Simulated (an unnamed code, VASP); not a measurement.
**Two plane-wave programs on Se**

```xyz
1
Lattice="2.8761 0.0000 0.0000 0.0000 2.8761 0.0000 0.0000 0.0000 2.8761" Properties=species:S:1:pos:R:3 pbc="T T T"
Se    0.0000    0.0000    0.0000
```

Alike in both runs: task single point; functional LDA; k mesh 13 × 13 × 13; occupations fermi-dirac, width 0.1 eV; no spin polarisation.

```csv
,VASP,unnamed code
version,VASP 6.6.1,unnamed code
potentials or method,"VASP PAW LDA potentials, release 64 (Se), cutoff 520 eV","plane waves (420 eV) with PAW, scalar-relativistic"
valence electrons in the cell,6,16
```

VASP gave:

* pressure (GPa): -7.4

Q: Estimate the unnamed code's values.

A: Pressure (GPa): -7.5.

LDA's correlation is that of Perdew and Zunger in VASP and of Perdew and Wang (1992) in the unnamed code. VASP's potentials hold 6 valence electrons a cell and the unnamed code's 16, so a difference there can come from the potentials and not from the codes.
